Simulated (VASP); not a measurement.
Write the native input for VASP 6.6.1 that does the following.

* Task: single point
* Functional: PBE
* Potentials or basis: VASP PAW PBE potentials, release 64 (Fe, Cu, N)
* Cutoff: 520 eV
* k mesh: 14 × 14 × 14
* Occupations: gaussian, width 0.1 eV
* Spin: no spin polarisation
* Dipole correction: no
* Further INCAR settings: ALGO = Normal; EDIFF = 1e-06; NBANDS = 26

The structure of Fe2CuN2 lies in POSCAR:

```
Fe2CuN2
1.0
   -1.7207843061      1.7207843061      5.2659395480
    1.7207843061     -1.7207843061      5.2659395480
    1.7207843061      1.7207843061     -5.2659395480
Fe Cu N
2 1 2
Direct
    0.7500000000      0.2500000000      0.5000000000
    0.2500000000      0.7500000000      0.5000000000
    0.0000000000      0.0000000000      0.0000000000
    0.8256580000      0.8256580000      0.0000000000
    0.1743420000      0.1743420000      0.0000000000
```

These files were run (other wordings do the same):

INCAR

```
ALGO = Normal
EDIFF = 1E-6
ENCUT = 520
GGA = PE
ISIF = 2
ISMEAR = 0
LASPH = True
LCHARG = False
LREAL = False
LWAVE = False
NBANDS = 26
NELM = 60
PREC = Accurate
SIGMA = 0.1
```

KPOINTS

```
k-points
0
Gamma
  14 14 14
```

Potentials or basis: VASP PAW PBE potentials, release 64 (Fe, Cu, N).

Run with:

```console
$ cat potpaw_PBE.64/Fe/POTCAR potpaw_PBE.64/Cu/POTCAR potpaw_PBE.64/N/POTCAR > POTCAR
$ mpirun -np 1 vasp_std > vasp.out
```

Results of the run:

- Pressure: -0.2 GPa
- Largest force: 0.039 eV/Å

Caveat: the run has no spin polarisation.

Wall time 15 min on 1 thread of Intel Xeon 6975P-C, with other jobs on the host, peak memory 0.62 GiB.
